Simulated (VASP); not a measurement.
# RaI2 (Fm-3m) in VASP: a series of runs

Runs on RaI2. Level: PBE. Tasks: single point.

Program: VASP 6.6.1. These are calculated values, not measurements. Logs are shortened: lines on timing, memory, paths and dates and some standing lists are left out, and cuts for length are marked.

## (1) The cell of the first run

It takes space group Fm-3m (No. 225, cubic). Conventional cell: a = 9.055 Å, b = 9.055 Å, c = 9.055 Å, α = 90.00°, β = 90.00°, γ = 90.00°. Within 5.1 Å of Ra (site symmetry m-3m) lie 8 I at 3.92 Å. I (site symmetry -43m) has 4 Ra at 3.92 Å and 6 I at 4.53 Å within 5.1 Å.

## (2) Single point, PBE

INCAR reads:

```
SYSTEM = RaI2
PREC = Accurate ; ENCUT = 520
EDIFF = 1E-6 ; ISMEAR = 0
SIGMA = 0.05 ; LREAL = .FALSE.
LASPH = .TRUE. ; NELM = 100
ALGO = Normal ; ISIF = 2
LWAVE = .FALSE. ; LCHARG = .FALSE.
GGA = PE ; NBANDS = 19
```

KPOINTS reads:

```
Automatic mesh
0
G
  8 8 8
  0 0 0
```

POSCAR reads:

```
RaI2
1.0
    0.0000000000      4.5275917511      4.5275917511
    4.5275917511      0.0000000000      4.5275917511
    4.5275917511      4.5275917511      0.0000000000
Ra I
1 2
Direct
    0.0000000000      0.0000000000      0.0000000000
    0.2500000000      0.2500000000      0.2500000000
    0.7500000000      0.7500000000      0.7500000000
```

Potentials or basis: VASP PAW PBE potentials, release 64 (Ra_sv, I).

The run is started by

```
cat potpaw_PBE.64/Ra_sv/POTCAR potpaw_PBE.64/I/POTCAR > POTCAR
mpirun -np 1 vasp_std > vasp.out
```

OUTCAR:

```text
SYSTEM = RaI2
   PREC = Accurate
   ENCUT = 520
   EDIFF = 1E-6
   ISMEAR = 0
   LREAL = .FALSE.
   LASPH = .TRUE.
   NELM = 100
   ISIF = 2
   GGA = PE

 ion  position               nearest neighbor table
   1  0.000  0.000  0.000-
   2  0.250  0.250  0.250-
   3  0.750  0.750  0.750-

  LATTYP: Found a face centered cubic cell.
 ALAT       =     9.0551835022

  Lattice vectors:

 A1 = (   0.0000000000,   4.5275917511,   4.5275917511)
 A2 = (   4.5275917511,   0.0000000000,   4.5275917511)
 A3 = (   4.5275917511,   4.5275917511,   0.0000000000)

Analysis of symmetry for initial positions (statically):
=====================================================================
 Subroutine PRICEL returns:
 Original cell was already a primitive cell.

 Routine SETGRP: Setting up the symmetry group for a
 face centered cubic supercell.

 Subroutine GETGRP returns: Found 48 space group operations
 (whereof 48 operations were pure point group operations)
 out of a pool of 48 trial point group operations.

The static configuration has the point symmetry O_h .

Analysis of symmetry for dynamics (positions and initial velocities):
=====================================================================
 Subroutine PRICEL returns:
 Original cell was already a primitive cell.

 Routine SETGRP: Setting up the symmetry group for a
 face centered cubic supercell.

 Subroutine GETGRP returns: Found 48 space group operations
 (whereof 48 operations were pure point group operations)
 out of a pool of 48 trial point group operations.

The dynamic configuration has the point symmetry O_h .

 Subroutine INISYM returns: Found 48 space group operations
 (whereof 48 operations are pure point group operations),
 and found     1 'primitive' translations

----------------------------------------------------------------------------------------

                                     Primitive cell

  volume of cell :     185.6230

  direct lattice vectors                    reciprocal lattice vectors
     0.000000000  4.527591751  4.527591751    -0.110433985  0.110433985  0.110433985
     4.527591751  0.000000000  4.527591751     0.110433985 -0.110433985  0.110433985
     4.527591751  4.527591751  0.000000000     0.110433985  0.110433985 -0.110433985

  length of vectors
     6.402981659  6.402981659  6.402981659     0.191277273  0.191277273  0.191277273

[... 68 lines left out ...]
   dimension x,y,z NGXF=    96 NGYF=   96 NGZF=   96
   ions per type =               1   2
   NGX,Y,Z   is equivalent  to a cutoff of  12.46, 12.46, 12.46 a.u.
   NGXF,Y,Z  is equivalent  to a cutoff of  24.93, 24.93, 24.93 a.u.
 SYSTEM =  RaI2
   PREC   = accura    normal or accurate (medium, high low for compatibility)
   ISTART =      0    job   : 0-new  1-cont  2-samecut
   ICHARG =      2    charge: 1-file 2-atom 10-const
   ISPIN  =      1    spin polarized calculation?
   LNONCOLLINEAR =      F non collinear calculations
   LSORBIT =      F    spin-orbit coupling
   LASPH  =      T    aspherical Exc in radial PAW
   ENCUT  =  520.0 eV  38.22 Ry    6.18 a.u.  11.91 11.91 11.91*2*pi/ulx,y,z
   NELM   =    100;   NELMIN=  2; NELMDL= -5     # of ELM steps
   EDIFF  = 0.1E-05   stopping-criterion for ELM
   LREAL  =      F    real-space projection
   EDIFFG = 0.1E-04   stopping-criterion for IOM
   NSW    =      0    number of steps for IOM
   IBRION =     -1    ionic relax: 0-MD 1-quasi-New 2-CG
   NFREE  =      0    steps in history (QN), initial steepest desc. (CG)
   ISIF   =      2    stress and relaxation
   ISYM   =      2    0-nonsym 1-usesym 2-fastsym
   POTIM  = 0.5000    time-step for ionic-motion
   TEBEG  =    0.0;   TEEND  =   0.0 temperature during run
   PSTRESS=    0.0 pullay stress
   NELECT =      24.0000    total number of electrons
   NUPDOWN=      -1.0000    fix difference up-down
   EMIN   =  10.00;   EMAX   =-10.00  energy-range for DOS
[... 5 lines left out ...]
     AMIX     =   0.40;   BMIX     =  1.00
     AMIX_MAG =   1.60;   BMIX_MAG =  1.00
  volume/ion in A,a.u.               =      61.87       417.55
  Fermi-wavevector in a.u.,A,eV,Ry     =   0.827818  1.564348  9.323827  0.685282
  Thomas-Fermi vector in A             =   1.940087
   LORBIT       =      0    0 simple, 1 ext, 2 COOP (PROOUT), +10 PAW based schemes
   GGA     = PE    functional components
   LHFCALC =     F    Hartree Fock is set to
   AEXX    =    0.0000 exact exchange contribution
   IVDW    =     0    specifies the selected vdW correction
   LEPSILON=     F    determine dielectric tensor
   LRPA    =     F    only Hartree local field effects (RPA)
 non-spin polarized calculation
 Gauss-broadening in eV      SIGMA  =   0.05
  energy-cutoff  :      520.00
  volume of cell :      185.62
 maximum number of plane-waves:      5044
   NGX = 23   NGY = 23   NGZ = 23

 number of electron      24.0000003 magnetization

 Free energy of the ion-electron system (eV)
  ---------------------------------------------------
  ext. energy  EPLUGINS =         0.00000000
  ---------------------------------------------------
  free energy    TOTEN  =        -9.49416293 eV

  energy without entropy =       -9.49416293  energy(sigma->0) =       -9.49416293

 E-fermi :   0.3047     XC(G=0):  -6.7419

 val. band max:        0.0803814283   @ k =   0.5000   0.5000   0.0000
 cond. band min:       3.2207384964   @ k =   0.0000   0.0000   0.0000
 fundamental gap:      3.1403570681
 Fermi energy:         0.3047298734

 k-point     1 :       0.0000    0.0000    0.0000
  band No.  band energies     occupation
      1     -29.0775      2.00000
      2     -10.6911      2.00000
      3     -10.6911      2.00000
      4     -10.6911      2.00000
      5     -10.6737      2.00000
      6     -10.3568      2.00000
[... 505 lines left out ...]
      6     -10.1928      2.00000
[... 11 lines left out ...]
     18       5.9168      0.00000
     19       6.7241      0.00000

 [... further k-points ...]
[... 5 lines left out ...]
  --------------------------------------------------------------------------------------
  -------------------------------------------------------------------------------------
  Total       -2.4874348     -2.4874348     -2.4874348      0.0000000      0.0000000      0.0000000
  in kB      -21.4699240    -21.4699240    -21.4699240      0.0000000      0.0000000      0.0000000
  external PRESSURE =     -21.4699240 kB  Pullay stress =       0.0000000 kB

 VOLUME and BASIS-vectors are now :
 -----------------------------------------------------------------------------
  energy-cutoff  :      520.00
  volume of cell :      185.62
      direct lattice vectors                 reciprocal lattice vectors
     0.000000000  4.527591751  4.527591751    -0.110433985  0.110433985  0.110433985
     4.527591751  0.000000000  4.527591751     0.110433985 -0.110433985  0.110433985
     4.527591751  4.527591751  0.000000000     0.110433985  0.110433985 -0.110433985

 POSITION                                       TOTAL-FORCE (eV/Angst)
 -----------------------------------------------------------------------------------
      0.00000      0.00000      0.00000         0.000000     -0.000000      0.000000
      2.26380      2.26380      2.26380         0.000000      0.000000      0.000000
      6.79139      6.79139      6.79139        -0.000000     -0.000000     -0.000000
 -----------------------------------------------------------------------------------
    total drift:                               -0.000000     -0.000000     -0.000000

  FREE ENERGIE OF THE ION-ELECTRON SYSTEM (eV)
  ---------------------------------------------------
  free  energy   TOTEN  =        -9.4941629277 eV

  energy  without entropy=       -9.4941629277  energy(sigma->0) =       -9.49416293
```

OSZICAR:

```text
N       E                     dE             d eps       ncg     rms          rms(c)
DAV:   1     0.165055575359E+03    0.16506E+03   -0.85462E+03  1102   0.994E+02
DAV:   2     0.829400681361E+01   -0.15676E+03   -0.15282E+03  1626   0.188E+02
DAV:   3    -0.920553822666E+01   -0.17500E+02   -0.17471E+02  1377   0.687E+01
DAV:   4    -0.970869259495E+01   -0.50315E+00   -0.50287E+00  1755   0.135E+01
DAV:   5    -0.972407691934E+01   -0.15384E-01   -0.15384E-01  1648   0.176E+00    0.521E+00
DAV:   6    -0.949577964461E+01    0.22830E+00   -0.33908E-01  1296   0.233E+00    0.355E+00
DAV:   7    -0.947812574596E+01    0.17654E-01   -0.33206E-01  1472   0.272E+00    0.178E+00
DAV:   8    -0.949380590641E+01   -0.15680E-01   -0.57096E-02  1240   0.124E+00    0.350E-01
DAV:   9    -0.949358335634E+01    0.22255E-03   -0.19748E-03  1401   0.292E-01    0.388E-01
DAV:  10    -0.949418274590E+01   -0.59939E-03   -0.23230E-03  1150   0.266E-01    0.532E-01
DAV:  11    -0.949416628449E+01    0.16461E-04   -0.36713E-04  1198   0.101E-01    0.240E-01
DAV:  12    -0.949416681917E+01   -0.53468E-06   -0.19603E-05  1328   0.280E-02    0.122E-01
DAV:  13    -0.949416235162E+01    0.44676E-05   -0.13689E-05  1442   0.179E-02    0.186E-02
DAV:  14    -0.949416292771E+01   -0.57609E-06   -0.16272E-06  1075   0.759E-03
   1 F= -.94941629E+01 E0= -.94941629E+01  d E =-.307070E-12
```

stdout:

```text
POSCAR found type information on POSCAR RaI
 POSCAR found :  2 types and       3 ions
 scaLAPACK will be used
 LDA part: xc-table for (Slater+PW92), standard interpolation
 POSCAR, INCAR and KPOINTS ok, starting setup
 FFT: planning ... GRIDC
 FFT: planning ... GRID_SOFT
 FFT: planning ... GRID
 WAVECAR not read
 entering main loop
```

Wall time 82 s (1 thread of AMD EPYC 9R45 (Zen 5), shared host); peak memory 0.37 GiB.

Results:

```
Free energy            : -9.4942 eV
Pressure               : -2.1 GPa
Band gap on the k mesh : 3.14 eV (least direct gap 3.33 eV)
```

Caveat: spin-orbit coupling is left out, which moves the levels of the heavy elements.

## (3) Single point, PBE

This run uses another cell than the first one, of 51.51 Å³/atom.

INCAR reads:

```
PREC = Accurate
ENCUT = 520
EDIFF = 1E-7
ISMEAR = 0
SIGMA = 0.05
LREAL = F
LASPH = T
NELM = 100
ALGO = Fast
ISIF = 2
LWAVE = F
LCHARG = F
GGA = PE
NBANDS = 19
```

KPOINTS reads:

```
Automatic mesh
0
Gamma
  8 8 8
```

POSCAR reads:

```
RaI2
1.0
    0.0000000000      4.2590767421      4.2590767421
    4.2590767421      0.0000000000      4.2590767421
    4.2590767421      4.2590767421      0.0000000000
Ra I
1 2
Direct
    0.0000000000      0.0000000000      0.0000000000
    0.2500000000      0.2500000000      0.2500000000
    0.7500000000      0.7500000000      0.7500000000
```

Potentials or basis: VASP PAW PBE potentials, release 64 (Ra_sv, I).

The run is started by

```
cat potpaw_PBE.64/Ra_sv/POTCAR potpaw_PBE.64/I/POTCAR > POTCAR
mpirun -np 1 vasp_std > vasp.out
```

Run time: 2.3 min. Hardware: 1 thread of AMD EPYC 9R45 (Zen 5), shared host; peak memory 0.36 GiB.

It converged, with:

```yaml
Free_energy: -9.7404 eV
Pressure: 0.0 GPa
Band_gap_on_the_k_mesh: 3.62 eV (least direct gap 3.80 eV)
```

Levels at points of the mesh, in eV from the valence-band top:
| k point | band 9 | band 10 | band 11 | band 12 | band 13 | band 14 | band 15 | band 16 |
| --- | --- | --- | --- | --- | --- | --- | --- | --- |
| (0.00, 0.00, 0.00) | -1.78 | -0.24 | -0.24 | -0.24 | 3.62 | 4.32 | 4.32 | 6.56 |
| (0.50, 0.00, 0.00) | -1.31 | -1.01 | -0.81 | -0.81 | 4.86 | 4.86 | 5.48 | 5.81 |
| (0.50, 0.50, 0.00) | -1.44 | -0.34 | -0.34 | 0.00 | 3.80 | 5.07 | 5.58 | 6.01 |

Caveat: spin-orbit coupling is left out, which moves the levels of the heavy elements. A k mesh can miss the band edges.

## (4) Single point, PBE (52.29 Å³/atom)

This run uses another cell than the first one, of 52.29 Å³/atom.

INCAR reads:

```
SYSTEM = RaI2
ALGO = Normal
EDIFF = 1E-6
ENCUT = 520
GGA = PE
ISIF = 2
ISMEAR = 0
LASPH = .True.
LCHARG = .False.
LREAL = .False.
LWAVE = .False.
NBANDS = 19
NELM = 100
PREC = Accurate
SIGMA = 0.05
```

KPOINTS reads:

```
k-points
0
Gamma
  8 8 8
  0 0 0
```

POSCAR reads:

```
RaI2
1.0
    0.0000000000      4.2806505325      4.2806505325
    4.2806505325      0.0000000000      4.2806505325
    4.2806505325      4.2806505325      0.0000000000
Ra I
1 2
Direct
    0.0000000000      0.0000000000      0.0000000000
    0.2500000000      0.2500000000      0.2500000000
    0.7500000000      0.7500000000      0.7500000000
```

The run is started by

```
cat potpaw_PBE.64/Ra_sv/POTCAR potpaw_PBE.64/I/POTCAR > POTCAR
mpirun -np 1 vasp_std > vasp.out
```

It took 66 s on 1 thread of AMD EPYC 9R45 (Zen 5), shared host; peak memory 0.35 GiB.

Results (log left out):

```
Free energy            : -9.7385 eV
Pressure               : -0.2 GPa
Band gap on the k mesh : 3.57 eV (least direct gap 3.80 eV)
```

Levels at points of the mesh, in eV from the valence-band top:
| k point | band 8 | band 9 | band 10 | band 11 | band 12 | band 13 | band 14 | band 15 | band 16 | band 17 |
| --- | --- | --- | --- | --- | --- | --- | --- | --- | --- | --- |
| (0.00, 0.00, 0.00) | -1.73 | -1.73 | -0.23 | -0.23 | -0.23 | 3.57 | 4.34 | 4.34 | 6.54 | 6.54 |
| (0.50, 0.00, 0.00) | -1.27 | -1.27 | -0.99 | -0.79 | -0.79 | 4.86 | 4.86 | 5.45 | 5.81 | 5.96 |
| (0.50, 0.50, 0.00) | -1.41 | -1.41 | -0.33 | -0.33 | 0.00 | 3.81 | 5.05 | 5.56 | 5.97 | 5.97 |

Caveat: spin-orbit coupling is left out, which moves the levels of the heavy elements. A k mesh can miss the band edges.

## (5) Overview

| cell | gap on the mesh (eV) | pressure (GPa) |
| --- | --- | --- |
| a = 6.403 Å, angles 60.0°, 3 atoms | 3.14 | -2.1 |
| a = 6.023 Å, angles 60.0°, 3 atoms | 3.62 | 0.0 |
| a = 6.054 Å, angles 60.0°, 3 atoms | 3.57 | -0.2 |

Alike in all rows: task single point; level PBE; potentials or basis VASP PAW PBE potentials, release 64 (Ra_sv, I); no spin polarisation; k mesh 8 × 8 × 8; cutoff (eV) 520; smearing gaussian 0.05 eV.

Caveats: spin-orbit coupling is left out, which moves the levels of the heavy elements.

Total energies depend on the potentials used, so only differences within one code and one set of settings carry meaning.
